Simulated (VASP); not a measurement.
BeS: single point with HSE06

BeS:

```
Be S
1.0
     0.02208    2.43205    2.43205
     2.43205    0.02208    2.43205
     2.43205    2.43205    0.02208
Be S
1 1
Cartesian
  0.0023 0.0023 0.0023
  1.2193 1.2193 1.2193
```

This cell differs from its parent crystal: epitaxial 111 strain -1.0%.

```json
{"Program": "VASP 6.6.1", "Task": "single point", "Functional": "HSE06", "Potentials or basis": "VASP PAW PBE potentials, release 64 (Be, S)", "Cutoff": "520 eV", "k mesh": "6 × 6 × 6", "Occupations": "gaussian, width 0.01 eV", "Spin": "no spin polarisation"}
```

The pressure is 0.6 GPa and the band gap on the k mesh is 4.00 eV (least direct gap 6.64 eV).

Stress tensor (GPa, compression positive):
```
 0.57 -0.81 -0.81
-0.81  0.57 -0.81
-0.81 -0.81  0.57
```

Levels at points of the mesh, in eV from the valence-band top:
```csv
k point,band 1,band 2,band 3,band 4,band 5,band 6,band 7,band 8,band 9
"(0.00, 0.00, 0.00)",-15.16,-0.11,0.00,0.00,6.64,6.89,6.89,7.13,14.25
"(0.50, 0.00, 0.00)",-13.34,-6.43,-1.21,-1.17,6.55,7.66,7.77,12.52,16.38
"(0.50, 0.50, 0.00)",-12.75,-5.61,-2.99,-2.87,4.00,5.92,14.50,14.55,17.28
"(0.50, 0.50, 0.50)",-13.42,-6.44,-1.09,-1.09,6.71,7.81,7.81,12.60,16.51
```

It took 11 min on 1 thread of Intel(R) Xeon(R) Platinum 8375C CPU @ 2.90GHz (Ice Lake), with other jobs on the host, peak memory 0.26 GiB.

Caveat: the cell differs from its parent crystal (epitaxial 111 strain -1.0%); the PAW data sets were made with another functional, which shifts forces and pressure a little. A k mesh can miss the band edges.
